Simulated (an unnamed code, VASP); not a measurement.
**Two plane-wave programs on RbCl**

Contents of POSCAR:

```
RbCl
1.0
   -0.0220387521      3.2837740701      3.2837740701
    3.2837740701     -0.0220387521      3.2837740701
    3.2837740701      3.2837740701     -0.0220387521
Rb Cl
1 1
Direct
    0.0000000000      0.0000000000      0.0000000000
    0.5000000000      0.5000000000      0.5000000000
```

File INCAR.step1:

```
SYSTEM = RbCl
  PREC = Accurate
  ENCUT = 400
  EDIFF = 1E-5
  ISMEAR = 0
  SIGMA = 0.01
  LREAL = .FALSE.
  LASPH = .TRUE.
  NELM = 120
  ALGO = Normal
  ISIF = 2
  LWAVE = .TRUE.
  LCHARG = .FALSE.
  NBANDS = 15
  GGA = PE
  GGA_COMPAT = .FALSE.
```

File INCAR.step2:

```
SYSTEM = RbCl
  PREC = Accurate
  ENCUT = 400
  EDIFF = 1E-6
  ISMEAR = 0
  SIGMA = 0.01
  LREAL = .FALSE.
  LASPH = .TRUE.
  NELM = 120
  ALGO = Normal
  ISIF = 2
  LWAVE = .FALSE.
  LCHARG = .FALSE.
  GGA = PE
  LHFCALC = .TRUE.
  HFSCREEN = 0.2079
  PRECFOCK = Normal
  NBANDS = 15
  ISTART = 1
  GGA_COMPAT = .FALSE.
```

KPOINTS

```
regular mesh
0
G
  4 4 4
  0 0 0
```

Input for the unnamed code:

```yaml
crystal:
  lattice:
    - [-0.0220387521, 3.2837740701, 3.2837740701]
    - [3.2837740701, -0.0220387521, 3.2837740701]
    - [3.2837740701, 3.2837740701, -0.0220387521]
  atoms:
    - { symbol: Rb, position: [0.0, 0.0, 0.0] }
    - { symbol: Cl, position: [0.5, 0.5, 0.5] }
kpoints:
  mp_grid: { grid: [4, 4, 4] }
  band_path:
    path:
      - [0.0, 0.0, 0.0]
      - [0.5, 0.0, 0.5]
      - [0.625, 0.25, 0.625]
      - [0.375, 0.375, 0.75]
      - [0.5, 0.5, 0.5]
      - [0.5, 0.25, 0.75]
    npoints: 1
hamiltonian:
  xc: hse06
scf:
  occupations: { method: fixed }
  n_extra_bands: 4
output:
  forces: true
  stress: true
  eigenvalues: true
```

Change from the starting cell: shear_111 strain -1.0%.

Alike in both runs: task single point; functional HSE06; k mesh 4 × 4 × 4; no spin polarisation.

|  | VASP | unnamed code |
| --- | --- | --- |
| version | VASP 6.6.1 | unnamed code |
| potentials or method | VASP PAW PBE potentials, release 64 (Rb_sv, Cl) | plane waves, PAW |
| plane-wave cutoff (eV) | 400 | 420 |
| occupations | gaussian, width 0.01 eV | fixed |
| valence electrons in the cell | 16 | 16 |

```csv
,VASP,unnamed code,unnamed code less VASP
gap on the k mesh at the Fermi level (eV),6.27,6.28,+0.003
pressure (GPa),0.5,0.5,0.00
```

The unnamed code's warnings: stress exchange threshold loose, stress scf threshold loose.

Time and hardware:

|  | unnamed code | VASP |
| --- | --- | --- |
| wall time | 18 s | not given |
| run on | 2 threads | 1 core |
| processor | AMD EPYC 7R13 (Zen 3) | Intel Xeon Platinum 8259CL (Skylake/Cascade Lake) |
| launch command | `dft run input.yaml --threads 2 --pin off --max-ram 2211MiB --backend cpu --events-out ev --progress --plain --runs-dir out` | `mpirun -np 1 vasp_std > vasp.out` |

Each time is that of a single run on a host shared with other jobs, which can slow it. A run may also have computed things that aren't shown. The unnamed code was a development build. These times show the scale of the cost.
